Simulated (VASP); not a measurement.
# Sr (I4/mmm) in VASP: single point with PBEsol

Aim: the single point of Sr with PBEsol.

All numbers are computed with VASP 6.6.1; they aren't measurements. Logs are shortened: lines on timing, memory, paths and dates and some standing lists are left out, and cuts for length are marked.

## Step 1: The cell of the first run

Symmetry: I4/mmm, No. 139, tetragonal system. The conventional cell has a = 5.243 Å, b = 5.243 Å, c = 4.871 Å, α = 90.00°, β = 90.00°, γ = 90.00°. Within 5.8 Å of Sr (site symmetry 4/mmm) lie 14 Sr at 4.44 to 5.24 Å.

## Step 2: Single point, PBEsol

INCAR reads:

```
ALGO = Normal ; EDIFF = 1E-6
ENCUT = 520 ; GGA = PS
ISIF = 2 ; ISMEAR = 0
LASPH = True ; LCHARG = True
LELF = True ; LREAL = False
LVHAR = True ; LWAVE = False
NBANDS = 11 ; NELM = 80
PREC = Accurate ; SIGMA = 0.1
```

KPOINTS reads:

```
k-points
0
Gamma
  6 6 6
```

POSCAR reads:

```
Sr
1.0
   -2.6216158762      2.6216158762      2.4355256760
    2.6216158762     -2.6216158762      2.4355256760
    2.6216158762      2.6216158762     -2.4355256760
Sr
1
Direct
    0.0000000000      0.0000000000      0.0000000000
```

Potentials or basis: VASP PAW PBE potentials, release 64 (Sr_sv).

On the command line:

```console
cat potpaw_PBE.64/Sr_sv/POTCAR > POTCAR
mpirun -np 1 vasp_std > vasp.out
```

OUTCAR:

```text
EDIFF = 1E-6
   ENCUT = 520
   GGA = PS
   ISIF = 2
   ISMEAR = 0
   LASPH = True
   LREAL = False
   NELM = 80
   PREC = Accurate

 ion  position               nearest neighbor table
   1  0.000  0.000  0.000-

  LATTYP: Found a body centered tetragonal cell.
 ALAT       =     5.2432317524
 C/A-ratio  =     0.9290169846

  Lattice vectors:

 A1 = (  -2.6216158762,   2.6216158762,   2.4355256760)
 A2 = (   2.6216158762,  -2.6216158762,   2.4355256760)
 A3 = (   2.6216158762,   2.6216158762,  -2.4355256760)

Analysis of symmetry for initial positions (statically):
=====================================================================
 Subroutine PRICEL returns:
 Original cell was already a primitive cell.

 Routine SETGRP: Setting up the symmetry group for a
 body centered tetragonal supercell.

 Subroutine GETGRP returns: Found 16 space group operations
 (whereof 16 operations were pure point group operations)
 out of a pool of 16 trial point group operations.

The static configuration has the point symmetry D_4h.

Analysis of symmetry for dynamics (positions and initial velocities):
=====================================================================
 Subroutine PRICEL returns:
 Original cell was already a primitive cell.

 Routine SETGRP: Setting up the symmetry group for a
 body centered tetragonal supercell.

 Subroutine GETGRP returns: Found 16 space group operations
 (whereof 16 operations were pure point group operations)
 out of a pool of 16 trial point group operations.

The dynamic configuration has the point symmetry D_4h.

 Subroutine INISYM returns: Found 16 space group operations
 (whereof 16 operations are pure point group operations),
 and found     1 'primitive' translations

----------------------------------------------------------------------------------------

                                     Primitive cell

  volume of cell :      66.9562

  direct lattice vectors                    reciprocal lattice vectors
    -2.621615876  2.621615876  2.435525676     0.000000000  0.190722067  0.205294489
     2.621615876 -2.621615876  2.435525676     0.190722067  0.000000000  0.205294489
     2.621615876  2.621615876 -2.435525676     0.190722067  0.190722067  0.000000000

  length of vectors
     4.435935631  4.435935631  4.435935631     0.280215514  0.280215514  0.269721734

  position of ions in fractional coordinates (direct lattice)
     0.000000000  0.000000000  0.000000000
[... 76 lines left out ...]
   EDIFF  = 0.1E-05   stopping-criterion for ELM
   LREAL  =      F    real-space projection
   EDIFFG = 0.1E-04   stopping-criterion for IOM
   NSW    =      0    number of steps for IOM
   IBRION =     -1    ionic relax: 0-MD 1-quasi-New 2-CG
   NFREE  =      0    steps in history (QN), initial steepest desc. (CG)
   ISIF   =      2    stress and relaxation
   ISYM   =      2    0-nonsym 1-usesym 2-fastsym
   POTIM  = 0.5000    time-step for ionic-motion
   TEBEG  =    0.0;   TEEND  =   0.0 temperature during run
   PSTRESS=    0.0 pullay stress
   NELECT =      10.0000    total number of electrons
   NUPDOWN=      -1.0000    fix difference up-down
   EMIN   =  10.00;   EMAX   =-10.00  energy-range for DOS
   EFERMI =   0.00;   METHOD = LEGACY
   ISMEAR =     0;   SIGMA  =   0.10  broadening in eV -4-tet -1-fermi 0-gaus
   EFERMI_NEDOS =   21; number of points for ismear=-14 and -15
   IALGO  =     38    algorithm
   IMIX   =      4    mixing-type and parameters
     AMIX     =   0.40;   BMIX     =  1.00
     AMIX_MAG =   1.60;   BMIX_MAG =  1.00
  volume/ion in A,a.u.               =      66.96       451.84
  Fermi-wavevector in a.u.,A,eV,Ry     =   0.868583  1.641383 10.264726  0.754436
  Thomas-Fermi vector in A             =   1.987282
   LORBIT       =      0    0 simple, 1 ext, 2 COOP (PROOUT), +10 PAW based schemes
   GGA     = PS    functional components
   LHFCALC =     F    Hartree Fock is set to
   AEXX    =    0.0000 exact exchange contribution
   IVDW    =     0    specifies the selected vdW correction
   LEPSILON=     F    determine dielectric tensor
   LRPA    =     F    only Hartree local field effects (RPA)
 non-spin polarized calculation
 Gauss-broadening in eV      SIGMA  =   0.10
  energy-cutoff  :      520.00
  volume of cell :       66.96
 maximum number of plane-waves:      1825
 NGX is ok and might be reduce to    36
   NGX = 17   NGY = 17   NGZ = 17

 number of electron      10.0000000 magnetization

 Free energy of the ion-electron system (eV)
  ---------------------------------------------------
  ext. energy  EPLUGINS =         0.00000000
  ---------------------------------------------------
  free energy    TOTEN  =        -1.70605218 eV

  energy without entropy =       -1.69536359  energy(sigma->0) =       -1.70070788

 E-fermi :   0.9232     XC(G=0):  -6.8491

 val. band max:        0.9176570802   @ k =  -0.3333   0.5000   0.3333
 cond. band min:       0.9253402476   @ k =   0.5000   0.5000   0.5000
 fundamental gap:      0.0076831674
 Fermi energy:         0.9232014625

 k-point     1 :       0.0000    0.0000    0.0000
  band No.  band energies     occupation
      1     -36.0679      2.00000
      2     -17.9906      2.00000
      3     -17.9837      2.00000
      4     -17.9837      2.00000
      5      -2.4565      2.00000
      6       2.7823      0.00000
      7       3.1455      0.00000
      8       3.1455      0.00000
      9       3.8571      0.00000
     10       4.3568      0.00000
     11       8.0735      0.00000
[... 309 lines left out ...]
 k-point    24 :      -0.1667   -0.3333    0.1667
  band No.  band energies     occupation
      1     -36.0620      2.00000
      2     -18.0597      2.00000
      3     -18.0193      2.00000
      4     -18.0075      2.00000
      5      -0.5426      2.00000
      6       1.7858      0.00000
      7       2.3758      0.00000
      8       3.0688      0.00000
      9       4.1984      0.00000
     10       4.5711      0.00000
     11       6.1937      0.00000

 [... further k-points ...]
[... 5 lines left out ...]
  --------------------------------------------------------------------------------------
  -------------------------------------------------------------------------------------
  Total       -0.8788848     -0.8788848     -0.8492518      0.0000000      0.0000000      0.0000000
  in kB      -21.0306037    -21.0306037    -20.3215217      0.0000000      0.0000000      0.0000000
  external PRESSURE =     -20.7942430 kB  Pullay stress =       0.0000000 kB

 VOLUME and BASIS-vectors are now :
 -----------------------------------------------------------------------------
  energy-cutoff  :      520.00
  volume of cell :       66.96
      direct lattice vectors                 reciprocal lattice vectors
    -2.621615876  2.621615876  2.435525676     0.000000000  0.190722067  0.205294489
     2.621615876 -2.621615876  2.435525676     0.190722067  0.000000000  0.205294489
     2.621615876  2.621615876 -2.435525676     0.190722067  0.190722067  0.000000000

 POSITION                                       TOTAL-FORCE (eV/Angst)
 -----------------------------------------------------------------------------------
      0.00000      0.00000      0.00000         0.000000     -0.000000     -0.000000
 -----------------------------------------------------------------------------------
    total drift:                               -0.000000      0.000000      0.000000

  FREE ENERGIE OF THE ION-ELECTRON SYSTEM (eV)
  ---------------------------------------------------
  free  energy   TOTEN  =        -1.7060521794 eV

  energy  without entropy=       -1.6953635866  energy(sigma->0) =       -1.70070788
```

OSZICAR:

```text
N       E                     dE             d eps       ncg     rms          rms(c)
DAV:   1     0.368039949625E+02    0.36804E+02   -0.45732E+03   660   0.764E+02
DAV:   2     0.343646994328E+00   -0.36460E+02   -0.35723E+02   759   0.148E+02
DAV:   3    -0.163061065208E+01   -0.19743E+01   -0.19515E+01   983   0.249E+01
DAV:   4    -0.169982001761E+01   -0.69209E-01   -0.68944E-01   873   0.459E+00
DAV:   5    -0.170196675171E+01   -0.21467E-02   -0.21464E-02   975   0.570E-01    0.102E+01
DAV:   6    -0.170443417145E+01   -0.24674E-02   -0.70940E-03   779   0.947E-01    0.564E+00
DAV:   7    -0.170595275780E+01   -0.15186E-02   -0.12905E-02   814   0.123E+00    0.275E-01
DAV:   8    -0.170601339480E+01   -0.60637E-04   -0.14743E-03  1014   0.231E-01    0.522E-02
DAV:   9    -0.170604087500E+01   -0.27480E-04   -0.20161E-05   814   0.343E-02    0.257E-02
DAV:  10    -0.170605235703E+01   -0.11482E-04   -0.46286E-06   840   0.187E-02    0.453E-03
DAV:  11    -0.170605217937E+01    0.17766E-06   -0.31331E-07   519   0.383E-03
   1 F= -.17060522E+01 E0= -.17007079E+01  d E =-.106886E-01
```

It took 9.2 s on 1 thread of Intel Xeon 6975P-C (Granite Rapids), shared host; peak memory 0.2 GiB.

Results:

```
Free energy            : -1.7061 eV
Pressure               : -2.1 GPa
Band gap on the k mesh : zero (bands 5 and 6 overlap by 0.20 eV)
```

Levels at points of the mesh, in eV from the Fermi level:
| k point | band 2 | band 3 | band 4 | band 5 | band 6 | band 7 | band 8 | band 9 |
| --- | --- | --- | --- | --- | --- | --- | --- | --- |
| (0.00, 0.00, 0.00) | -18.91 | -18.91 | -18.91 | -3.38 | 1.86 | 2.22 | 2.22 | 2.93 |
| (0.50, 0.00, 0.00) | -19.01 | -18.94 | -18.91 | -0.89 | 0.06 | 1.03 | 3.01 | 3.73 |
| (0.50, 0.50, 0.00) | -19.00 | -18.94 | -18.90 | -1.06 | -0.12 | 1.42 | 2.70 | 3.42 |
| (0.50, 0.50, 0.50) | -18.98 | -18.98 | -18.98 | 0.00 | 0.09 | 2.59 | 2.59 | 3.50 |

Caveat: the PAW data sets were made with another functional, which shifts forces and pressure a little.
